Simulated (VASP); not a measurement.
A run of VASP 6.6.1 is set up as follows.

File INCAR:

```
  PREC = Accurate
  ENCUT = 600
  EDIFF = 1E-8
  ISMEAR = 0
  SIGMA = 0.01
  LREAL = F
  LASPH = T
  NELM = 120
  ALGO = Normal
  ISIF = 2
  LWAVE = F
  LCHARG = T
  GGA = CA
  NBANDS = 11
  IBRION = 8
  NSW = 1
  LEPSILON = T
  GGA_COMPAT = F
```

File KPOINTS:

```
regular mesh
0
Gamma
  12 12 12
```

The input POSCAR:

```
C
1.0
    0.0000000000      1.7658688059      1.7658688059
    1.7658688059      0.0000000000      1.7658688059
    1.7658688059      1.7658688059      0.0000000000
C
2
Direct
    0.0000000000      0.0000000000      0.0000000000
    0.2500000000      0.2500000000      0.2500000000
```

Potentials or basis: VASP PAW LDA potentials, release 64 (C).

Launch:

```bash
$ cat potpaw_LDA.64/C/POTCAR > POTCAR
$ mpirun -np 1 vasp_std > vasp.out
```

(1) Predict the electronic dielectric tensor (diagonal).

(2) Estimate the Born charges (mean of the diagonal).

(3) Estimate the highest phonon frequency at Γ.

Answers

(1) 5.76.

(2) C +0.00 e.

(3) 1327 cm⁻¹.

Timing: the LDA phonon run behind this needed 1.7 min on one MPI rank of Intel Xeon 8481C. The host was shared, so the time is rough.
